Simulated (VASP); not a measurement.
# Y3Sn7 (P1) in VASP: single point with PBE

Aim: the single point of Y3Sn7 with PBE.

Program: VASP 6.6.1. These are calculated values, not measurements. Logs are shortened: lines on timing, memory, paths and dates and some standing lists are left out, and cuts for length are marked.

## (1) The cell of the first run

The typed cell holds 20 atoms: a = 8.066 Å, b = 8.066 Å, c = 9.071 Å, α = 74.89°, β = 74.84°, γ = 84.44°.

## (2) Single point, PBE

File INCAR:

```
SYSTEM = Y3Sn7
PREC = Accurate
ENCUT = 520
EDIFF = 1E-7
ISMEAR = 0
SIGMA = 0.1
LREAL = Auto
LASPH = .TRUE.
NELM = 80
ALGO = Normal
ISIF = 2
LWAVE = .FALSE.
LCHARG = .FALSE.
GGA = PE
ISYM = 0
NBANDS = 147
```

File KPOINTS:

```
Automatic mesh
0
Gamma
  2 2 2
  0.5 0.5 0.5
```

File POSCAR:

```
Y3Sn7
1.0
    5.1345568379     -3.0519516362     -5.4201072243
    5.1365426347     -3.0487089587      5.4202137581
   -1.5850555186     -8.9313765882     -0.0029430068
Y Sn
6 14
Direct
    0.2095967764      0.5595012210      0.1707936580
    0.8101355263      0.9591478508      0.1708478137
    0.0464433699      0.7963806356      0.5681971119
    0.3568056156      0.1066823401      0.4587985217
    0.7138668697      0.4639913336      0.8170391761
    0.6882609453      0.4377039801      0.2252907405
    0.1385521422      0.3988488713      0.6000210394
    0.9670202103      0.1920172721      0.3736120178
    0.6486473701      0.8882209159      0.5999276278
    0.4423743637      0.7164713648      0.3735955502
    0.0393063623      0.2997478052     -0.0130738441
    0.8342386456      0.0781017218      0.7774980277
    0.5504427133      0.7889019275     -0.0134148153
    0.3284040817      0.5844054041      0.7771510355
    0.8401099452      0.5896919492      0.4410718214
    0.5619135111      0.3113186693      0.6026655592
    0.2179808936      0.9670858094      0.1864266907
    0.9338220683      0.6827907867      0.9458863031
    0.4785263641      0.2281780835      1.1054543876
    0.2016692408     -0.0482575644      0.8360037896
```

Potentials or basis: VASP PAW PBE potentials, release 64 (Y_sv, Sn_d).

Run with:

```sh
cat potpaw_PBE.64/Y_sv/POTCAR potpaw_PBE.64/Sn_d/POTCAR > POTCAR
mpirun -np 1 vasp_std > vasp.out
```

OUTCAR:

```text
SYSTEM = Y3Sn7
   PREC = Accurate
   ENCUT = 520
   EDIFF = 1E-7
   ISMEAR = 0
   LREAL = Auto
   LASPH = .TRUE.
   NELM = 80
   ISIF = 2
   GGA = PE
   ISYM = 0

 ion  position               nearest neighbor table
   1  0.210  0.560  0.171-  13 3.28  18 3.31  17 3.34  19 3.35  15 3.36  14 3.40  10 3.46   8 3.52
                            11 3.55   7 3.68  20 3.78   6 4.02   4 4.17   6 4.28   2 4.33
   2  0.810  0.959  0.171-  11 3.28  18 3.32  17 3.34  19 3.35  15 3.36  12 3.40   8 3.46  10 3.52
                            13 3.56   9 3.67  20 3.77   6 4.01   4 4.17   6 4.29   1 4.33
   3  0.046  0.796  0.568-  15 3.07   7 3.18   9 3.18  18 3.21   8 3.31  10 3.31  17 3.34  12 3.39
                            14 3.39   4 3.48  20 3.54   5 3.81
   4  0.357  0.107  0.459-  19 3.02   9 3.14   7 3.14  16 3.15  20 3.27   8 3.40  10 3.40  17 3.43
                             3 3.48   6 3.77   1 4.17   2 4.17
   5  0.714  0.464  0.817-  19 3.09  16 3.10  15 3.21  18 3.22  14 3.25  12 3.25  13 3.37  11 3.38
                             9 3.54   7 3.54   6 3.61   3 3.81
   6  0.688  0.438  0.225-  19 3.06  15 3.10  18 3.13  10 3.18   8 3.18  16 3.22  11 3.37  13 3.38
                             5 3.61   4 3.77   2 4.01   1 4.02   1 4.28   2 4.29
   7  0.139  0.399  0.600-   4 3.14   3 3.18  14 3.19  15 3.19  11 3.28  16 3.42  12 3.51   5 3.54
                            10 3.55   8 3.55   1 3.68  20 3.75
   8  0.967  0.192  0.374-  17 3.06   6 3.18  11 3.29   3 3.31   4 3.40  15 3.43  12 3.43   2 3.46
                             1 3.52   7 3.55   9 3.56  16 3.58
   9  0.649  0.888  0.600-   4 3.14   3 3.18  12 3.19  15 3.19  13 3.28  16 3.42  14 3.50   5 3.54
                            10 3.55   8 3.56   2 3.67  20 3.74
  10  0.442  0.716  0.374-  17 3.06   6 3.18  13 3.29   3 3.31   4 3.40  14 3.43  15 3.43   1 3.46
                             2 3.52   9 3.55   7 3.55  16 3.58
  11  0.039  0.300  0.987-  18 3.08  17 3.26   2 3.28  14 3.28   7 3.28   8 3.29   6 3.37   5 3.38
                            20 3.44   1 3.55  12 3.68
  12  0.834  0.078  0.777-  20 3.17   9 3.19  16 3.22   5 3.25  13 3.28  18 3.28   3 3.39   2 3.40
                             8 3.43   7 3.51  11 3.68
  13  0.550  0.789  0.987-  18 3.08  17 3.26  12 3.28   1 3.28   9 3.28  10 3.29   5 3.37   6 3.38
                            20 3.44   2 3.56  14 3.68
  14  0.328  0.584  0.777-  20 3.17   7 3.19  16 3.22   5 3.25  18 3.27  11 3.28   3 3.39   1 3.40
                            10 3.43   9 3.50  13 3.68
  15  0.840  0.590  0.441-   3 3.07   6 3.10  16 3.12   7 3.19   9 3.19   5 3.21   1 3.36   2 3.36
                             8 3.43  10 3.43
  16  0.562  0.311  0.603-   5 3.10  15 3.12   4 3.15  12 3.22   6 3.22  14 3.22   9 3.42   7 3.42
                             8 3.58  10 3.58
  17  0.218  0.967  0.186-  19 2.94  10 3.06   8 3.06  20 3.25  13 3.26  11 3.26   1 3.34   2 3.34
                             3 3.34   4 3.43
  18  0.934  0.683  0.946-  20 3.00  11 3.08  13 3.08   6 3.13   3 3.21   5 3.22  14 3.27  12 3.28
                             1 3.31   2 3.32
  19  0.479  0.228  0.105-  17 2.94   4 3.02   6 3.06   5 3.09   1 3.35   2 3.35
  20  0.202  0.952  0.836-  18 3.00  12 3.17  14 3.17  17 3.25   4 3.27  11 3.44  13 3.44   3 3.54
                             9 3.74   7 3.75   2 3.77   1 3.78

IMPORTANT INFORMATION: All symmetrisations will be switched off!
NOSYMM: (Re-)initialisation of all symmetry stuff for point group C_1.

----------------------------------------------------------------------------------------

                                     Primitive cell

  volume of cell :     549.6310

  direct lattice vectors                    reciprocal lattice vectors
     5.134556838 -3.051951636 -5.420107224     0.088093544 -0.015603601 -0.092259661
     5.136542635 -3.048708959  5.420213758     0.088059147 -0.015658291  0.092236744
    -1.585055519 -8.931376588 -0.002943007    -0.060161381 -0.101287969  0.000041319

  length of vectors
     8.065707969  8.065817611  9.070936965     0.128513773  0.128480397  0.117807665

  position of ions in fractional coordinates (direct lattice)
     0.209596776  0.559501221  0.170793658
     0.810135526  0.959147851  0.170847814
     0.046443370  0.796380636  0.568197112
     0.356805616  0.106682340  0.458798522
     0.713866870  0.463991334  0.817039176
     0.688260945  0.437703980  0.225290741
[... 12 lines left out ...]
     0.478526364  0.228178083  0.105454388
     0.201669241  0.951742436  0.836003790

  ion indices of the primitive-cell ions
   primitive index   ion index
                 1           1
                 2           2
                 3           3
                 4           4
                 5           5
                 6           6
[... 12 lines left out ...]
                19          19
                20          20

----------------------------------------------------------------------------------------

 KPOINTS: Automatic mesh

Automatic generation of k-mesh.
 Grid dimensions read from file:
 generate k-points for:    2    2    2

 Generating k-lattice:

  Cartesian coordinates                     Fractional coordinates (reciprocal lattice)
     0.044046772 -0.007801801 -0.046129830     0.500000000  0.000000000  0.000000000
     0.044029573 -0.007829145  0.046118372     0.000000000  0.500000000  0.000000000
    -0.030080690 -0.050643984  0.000020660     0.000000000  0.000000000  0.500000000

  Length of vectors
     0.064256887  0.064240198  0.058903833

  Shift w.r.t. Gamma in fractional coordinates (k-lattice)
     0.500000000  0.500000000  0.500000000

 Subroutine IBZKPT returns following result:
 ===========================================

 Found      4 irreducible k-points:

 Following reciprocal coordinates:
            Coordinates               Weight
  0.250000  0.250000  0.250000      2.000000
 -0.250000  0.250000  0.250000      2.000000
  0.250000 -0.250000  0.250000      2.000000
 -0.250000 -0.250000  0.250000      2.000000
   k-points           NKPTS =      4   k-points in BZ     NKDIM =      4   number of bands    NBANDS=    147
   number of dos      NEDOS =    301   number of ions     NIONS =     20
   total plane-waves  NPLWV = 252000
   dimension x,y,z NGX =    60 NGY =   60 NGZ =   70
   dimension x,y,z NGXF=   120 NGYF=  120 NGZF=  140
   ions per type =               6  14
   NGX,Y,Z   is equivalent  to a cutoff of  12.37, 12.37, 12.83 a.u.
   NGXF,Y,Z  is equivalent  to a cutoff of  24.73, 24.73, 25.66 a.u.
 SYSTEM =  Y3Sn7
   PREC   = accura    normal or accurate (medium, high low for compatibility)
   ISTART =      0    job   : 0-new  1-cont  2-samecut
   ICHARG =      2    charge: 1-file 2-atom 10-const
   ISPIN  =      1    spin polarized calculation?
   LNONCOLLINEAR =      F non collinear calculations
   LSORBIT =      F    spin-orbit coupling
   LASPH  =      T    aspherical Exc in radial PAW
   ENCUT  =  520.0 eV  38.22 Ry    6.18 a.u.  15.00 15.00 16.87*2*pi/ulx,y,z
   NELM   =     80;   NELMIN=  2; NELMDL= -5     # of ELM steps
   EDIFF  = 0.1E-06   stopping-criterion for ELM
   LREAL  =      T    real-space projection
   EDIFFG = 0.1E-05   stopping-criterion for IOM
   NSW    =      0    number of steps for IOM
   IBRION =     -1    ionic relax: 0-MD 1-quasi-New 2-CG
   NFREE  =      0    steps in history (QN), initial steepest desc. (CG)
   ISIF   =      2    stress and relaxation
   ISYM   =      0    0-nonsym 1-usesym 2-fastsym
   POTIM  = 0.5000    time-step for ionic-motion
   TEBEG  =    0.0;   TEEND  =   0.0 temperature during run
   PSTRESS=    0.0 pullay stress
   NELECT =     262.0000    total number of electrons
   NUPDOWN=      -1.0000    fix difference up-down
   EMIN   =  10.00;   EMAX   =-10.00  energy-range for DOS
   EFERMI =   0.00;   METHOD = LEGACY
   ISMEAR =     0;   SIGMA  =   0.10  broadening in eV -4-tet -1-fermi 0-gaus
   EFERMI_NEDOS =   21; number of points for ismear=-14 and -15
   IALGO  =     38    algorithm
   IMIX   =      4    mixing-type and parameters
     AMIX     =   0.40;   BMIX     =  1.00
     AMIX_MAG =   1.60;   BMIX_MAG =  1.00
  volume/ion in A,a.u.               =      27.48       185.45
  Fermi-wavevector in a.u.,A,eV,Ry     =   1.278846  2.416668 22.251602  1.635447
  Thomas-Fermi vector in A             =   2.411365
   LORBIT       =      0    0 simple, 1 ext, 2 COOP (PROOUT), +10 PAW based schemes
   GGA     = PE    functional components
   LHFCALC =     F    Hartree Fock is set to
   AEXX    =    0.0000 exact exchange contribution
   IVDW    =     0    specifies the selected vdW correction
   LEPSILON=     F    determine dielectric tensor
   LRPA    =     F    only Hartree local field effects (RPA)
 non-spin polarized calculation
 Gauss-broadening in eV      SIGMA  =   0.10
  energy-cutoff  :      520.00
  volume of cell :      549.63
 maximum number of plane-waves:     14812
   NGX = 29   NGY = 29   NGZ = 33

 number of electron     261.9999983 magnetization

 Free energy of the ion-electron system (eV)
  ---------------------------------------------------
  ext. energy  EPLUGINS =         0.00000000
  ---------------------------------------------------
  free energy    TOTEN  =      -100.80403001 eV

  energy without entropy =     -100.76720829  energy(sigma->0) =     -100.78561915

 E-fermi :   6.7728     XC(G=0): -10.2206

 val. band max:        6.6861121168   @ k =   0.2500  -0.2500   0.2500
 cond. band min:       6.8568590374   @ k =   0.2500  -0.2500   0.2500
 fundamental gap:      0.1707469206
 Fermi energy:         6.7728310964

 k-point     1 :       0.2500    0.2500    0.2500
  band No.  band energies     occupation
      1     -36.5338      2.00000
      2     -36.5324      2.00000
      3     -35.9808      2.00000
      4     -35.9670      2.00000
      5     -35.9392      2.00000
      6     -35.9124      2.00000
[... 135 lines left out ...]
    142       8.3840      0.00000
    143       8.4579      0.00000

 k-point     2 :      -0.2500    0.2500    0.2500
  band No.  band energies     occupation
      1     -36.5338      2.00000
      2     -36.5324      2.00000
      3     -35.9808      2.00000
      4     -35.9670      2.00000
      5     -35.9392      2.00000
      6     -35.9124      2.00000
[... 135 lines left out ...]
    142       8.4327      0.00000
    143       8.4771      0.00000

 k-point     3 :       0.2500   -0.2500    0.2500
  band No.  band energies     occupation
      1     -36.5338      2.00000
      2     -36.5324      2.00000
      3     -35.9808      2.00000
      4     -35.9670      2.00000
      5     -35.9392      2.00000
      6     -35.9124      2.00000
[... 135 lines left out ...]
    142       8.4322      0.00000
    143       8.4772      0.00000

 k-point     4 :      -0.2500   -0.2500    0.2500
  band No.  band energies     occupation
      1     -36.5338      2.00000
      2     -36.5324      2.00000
      3     -35.9808      2.00000
      4     -35.9670      2.00000
      5     -35.9392      2.00000
      6     -35.9124      2.00000
[... 135 lines left out ...]
    142       8.3953      0.00000
    143       8.4332      0.00000
 [bands above 143 left out]

------------------------ aborting loop because EDIFF is reached ----------------------------------------

  FORCE on cell =-STRESS in cart. coord.  units (eV):
  Direction    XX          YY          ZZ          XY          YZ          ZX
  --------------------------------------------------------------------------------------
  -------------------------------------------------------------------------------------
  Total       -0.1903647     -0.3385450     -0.1747018     -0.0827534     -0.0441962     -0.0034660
  in kB       -0.5549142     -0.9868604     -0.5092567     -0.2412267     -0.1288320     -0.0101033
  external PRESSURE =      -0.6836771 kB  Pullay stress =       0.0000000 kB

 VOLUME and BASIS-vectors are now :
 -----------------------------------------------------------------------------
  energy-cutoff  :      520.00
  volume of cell :      549.63
      direct lattice vectors                 reciprocal lattice vectors
     5.134556838 -3.051951636 -5.420107224     0.088093544 -0.015603601 -0.092259661
     5.136542635 -3.048708959  5.420213758     0.088059147 -0.015658291  0.092236744
    -1.585055519 -8.931376588 -0.002943007    -0.060161381 -0.101287969  0.000041319

 POSITION                                       TOTAL-FORCE (eV/Angst)
 -----------------------------------------------------------------------------------
      3.67937     -3.87086      1.89608         0.007846      0.001473      0.002018
      8.81559     -6.92256      0.80726         0.002794      0.005059     -0.003387
      3.42849     -7.64446      4.06315        -0.010287     -0.005879      0.000316
      1.65280     -5.51190     -1.35703         0.016467      0.010772     -0.003712
      4.75365    -10.89055     -1.35671         0.006026      0.010444     -0.007330
      5.42510     -5.44713     -1.35866         0.001325      0.001470      0.003790
[... 12 lines left out ...]
      3.46192     -3.09794     -1.35720        -0.004055     -0.003859     -0.002335
      4.59904    -10.98374      4.06312         0.016720     -0.014863      0.002040
 -----------------------------------------------------------------------------------
    total drift:                               -0.026855     -0.063456      0.004472

  FREE ENERGIE OF THE ION-ELECTRON SYSTEM (eV)
  ---------------------------------------------------
  free  energy   TOTEN  =      -100.8040300070 eV

  energy  without entropy=     -100.7672082898  energy(sigma->0) =     -100.78561915
```

It took 18 min on 1 thread of Intel Xeon 8481C, shared host; peak memory 0.66 GiB.

What came out:

| Quantity | Value |
| --- | --- |
| Free energy | -100.8040 eV |
| Pressure | -0.1 GPa |
| Largest force | 0.023 eV/Å |

Forces on the atoms (eV/Å):
```
Y    0.008  0.001  0.002
Y    0.003  0.005 -0.003
Y   -0.010 -0.006  0.000
Y    0.016  0.011 -0.004
Y    0.006  0.010 -0.007
Y    0.001  0.001  0.004
Sn  -0.014  0.002 -0.015
Sn  -0.012 -0.018  0.000
Sn  -0.001  0.001  0.007
Sn  -0.007 -0.013  0.002
Sn   0.009  0.008 -0.001
Sn   0.003  0.012  0.016
Sn   0.000 -0.006  0.002
Sn   0.003  0.011 -0.020
Sn  -0.009 -0.013  0.003
Sn  -0.005 -0.008  0.002
Sn   0.001  0.013  0.003
Sn  -0.005  0.007  0.010
Sn  -0.004 -0.004 -0.002
Sn   0.017 -0.015  0.002
```

Caveat: the k points lie up to 0.40 Å⁻¹ apart; spin-orbit coupling is left out, which moves the levels of the heavy elements.
